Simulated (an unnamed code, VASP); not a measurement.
## One calculation of Si, two programs

Contents of INCAR:

```
ALGO = Normal ; EDIFF = 1E-6
ENCUT = 520 ; GGA = PE
ISIF = 2 ; ISMEAR = 0
LASPH = T ; LCHARG = F
LREAL = F ; LWAVE = F
NBANDS = 8 ; NELM = 80
PREC = Accurate ; SIGMA = 0.1
```

The input KPOINTS:

```
k-points
0
Gamma
  8 8 8
```

The input POSCAR:

```
Si
1.0
   -1.4397806500      1.7349789700      2.3714939100
    1.4397806500     -1.7349789700      2.3714939100
    1.4397806500      1.7349789700     -2.3714939100
Si
1
Direct
    0.0000000000      0.0000000000      0.0000000000
```

Input for the unnamed code:

```yaml
crystal:
  lattice:
    - [-1.43978065, 1.73497897, 2.37149391]
    - [1.43978065, -1.73497897, 2.37149391]
    - [1.43978065, 1.73497897, -2.37149391]
  atoms:
    - { symbol: Si, position: [0.0, 0.0, 0.0] }
basis:
  ecutwfc: 420
kpoints:
  mp_grid: { grid: [8, 8, 8] }
hamiltonian:
  xc: pbe
scf:
  occupations: { method: gaussian, width: 0.1 }
  lower_state_search: "off"
output:
  forces: true
  stress: true
  eigenvalues: true
```

Alike in both runs: task single point; functional PBE; k mesh 8 × 8 × 8; occupations gaussian, width 0.1 eV; no spin polarisation.

```csv
,VASP,unnamed code
version,VASP 6.6.1,unnamed code
potentials or method,"VASP PAW PBE potentials, release 64 (Si)","scalar-relativistic, plane waves, PAW"
plane-wave cutoff (eV),520,420
valence electrons in the cell,4,4
```

```csv
,VASP,unnamed code,unnamed code less VASP
gap on the k mesh at the Fermi level (eV),none,none,-
pressure (GPa),-13.9,-13.9,0.00
"traceless stress, the component that is largest in VASP (GPa)",-2.36,-2.36,-0.003
```

A gap of «none» marks a metal or a gap that the smearing closes. The functional is the same, so the differences come from potentials, cutoffs and numerics.

Time and hardware:

- unnamed code: 2.3 s of wall time on 1 thread of an Intel Xeon at 2.5 GHz (Skylake/Cascade Lake), started by `dft run input.yaml --threads 1 --pin off --max-ram 2560MiB --backend cpu --events-out ev --progress --plain --runs-dir out`.

Each run was timed once on a host shared with other jobs, which can slow it. A run may also have computed things that aren't shown. The unnamed code was a development build. These times show the scale of the cost.
